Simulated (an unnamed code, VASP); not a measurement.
## Two plane-wave programs on InGa5P6

```
CELL_PARAMETERS angstrom
3.83050 0.00000 0.00000
0.00000 3.83050 0.00000
0.00000 0.00000 16.25145
ATOMIC_POSITIONS crystal
In 0.00000 0.00000 0.50000
Ga 0.00000 0.00000 0.83333
Ga 0.50000 0.50000 0.00000
Ga 0.00000 0.00000 0.16667
Ga 0.50000 0.50000 0.33333
Ga 0.50000 0.50000 0.66667
P 0.00000 0.00000 0.00000
P 0.50000 0.50000 0.16667
P 0.00000 0.00000 0.33333
P 0.50000 0.50000 0.50000
P 0.00000 0.00000 0.66667
P 0.50000 0.50000 0.83333
```

Alike in both runs: task relaxation of cell and atoms; functional PBE; k mesh 4 × 4 × 1; occupations gaussian, width 0.1 eV; no spin polarisation.

|  | VASP | unnamed code |
| --- | --- | --- |
| version | VASP 6.6.1 | unnamed code |
| potentials or method | VASP PAW PBE potentials, release 64 (In_d, Ga_d, P) | scalar-relativistic, plane waves, PAW |
| plane-wave cutoff (eV) | 600 | 420 |
| valence electrons in the cell | 108 | 108 |

The unnamed code gave:

| Quantity | Value |
| --- | --- |
| gap on the k mesh at the Fermi level, each at its own relaxed structure (eV) | none |
| relaxed volume (Å³/atom) | 17.99 |
| relaxed length of the cell vector where the two differ most in proportion (Å) | 3.766 |

Q: Estimate VASP's values.

A: gap on the k mesh at the Fermi level, each at its own relaxed structure (eV): none; relaxed volume (Å³/atom): 17.96; relaxed length of the cell vector where the two differ most in proportion (Å): 3.763.

A gap of «none» marks a metal or a gap that the smearing closes.

The k mesh is coarse, so the values compare programs but aren't converged.

Run times:

- unnamed code: 105 s of wall time on 1 thread of an Intel Xeon at 2.5 GHz (Skylake/Cascade Lake), started by `dft run input.yaml --threads 1 --pin off --max-ram 2560MiB --backend cpu --events-out ev --progress --plain --runs-dir out`.

Each time is that of a single run on a shared host, so it is rough. The unnamed code's time covers its whole relaxation, of 6 steps. The unnamed code was a development build. These times show the scale of the cost.
